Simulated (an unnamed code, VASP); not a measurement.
**Two plane-wave programs on Cd**

```
Cd
1.0
     2.88186    0.00000    0.00000
    -1.44093    2.49577    0.00000
     0.00000    0.00000    5.63837
Cd
2
Direct
  0.33333 0.66667 0.25000
  0.66667 0.33333 0.75000
```

Alike in both runs: task single point; functional LDA; k mesh 13 × 13 × 6; occupations methfessel-paxton of order 1, width 0.1 eV; no spin polarisation.

|  | VASP | unnamed code |
| --- | --- | --- |
| version | VASP 6.6.1 | unnamed code |
| potentials or method | VASP PAW LDA potentials, release 64 (Cd_sv_GW) | plane waves (420 eV) with PAW, scalar-relativistic |
| plane-wave cutoff (eV) | 630 | 420 |
| valence electrons in the cell | 40 | 40 |

```csv
,VASP,unnamed code,unnamed code less VASP
pressure (GPa),0.0,0.1,+0.05
"traceless stress, the component that is largest in VASP (GPa)",-2.23,-2.09,+0.139
```

The unnamed code warns that its potentials were made for another functional, while VASP's fit it. LDA's correlation is that of Perdew and Zunger in VASP and of Perdew and Wang (1992) in the unnamed code.

Time and hardware:

|  | VASP | unnamed code |
| --- | --- | --- |
| wall time | not given | 4 s |
| run on | 1 core | 2 threads |
| processor | Intel Xeon 6975P-C (Granite Rapids) | Intel Xeon Platinum 8375C (Ice Lake) |
| launch command | `mpirun -np 1 vasp_std > vasp.out` | `dft run input.yaml --threads 2 --pin off --max-ram 5120MiB --backend cpu --events-out ev --progress --plain --runs-dir out` |

Each time is that of a single run on a host shared with other jobs, which can slow it. A time includes anything else that the run computed. The unnamed code was a development build. These times show the scale of the cost.
